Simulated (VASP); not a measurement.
Input of a VASP 6.6.1 run:

Contents of INCAR:

```
PREC = Accurate ; ENCUT = 500
EDIFF = 1E-6 ; ISMEAR = 0
SIGMA = 0.1 ; LREAL = False
LASPH = True ; NELM = 120
ALGO = Normal ; ISIF = 2
LWAVE = False ; LCHARG = False
GGA = PS ; NBANDS = 12
GGA_COMPAT = False
```

Contents of KPOINTS:

```
regular mesh
0
Gamma
  18 18 18
```

Contents of POSCAR:

```
Ta
1.0
    0.0000000000      2.0877944925      2.0877944925
    2.0877944925      0.0000000000      2.0877944925
    2.0877944925      2.0877944925      0.0000000000
Ta
1
Direct
    0.0000000000      0.0000000000      0.0000000000
```

Potentials or basis: VASP PAW PBE potentials, release 64 (Ta_pv).

Command:

```bash
$ cat potpaw_PBE.64/Ta_pv/POTCAR > POTCAR
$ mpirun -np 1 vasp_std > vasp.out
```

Problem. Predict the pressure.

Solution. 0.1 GPa.

Problem. Predict the band gap on the k mesh.

Solution. Zero (an odd number of electrons rules out a gap without spin polarisation).

Caveat: the PAW data sets were made with another functional, which shifts forces and pressure a little; spin-orbit coupling is left out, which moves the levels of the heavy elements.

Time and hardware: the PBEsol single point behind this took 29 s of wall time on one MPI rank of Intel Xeon (Emerald Rapids). The host was shared with other jobs.
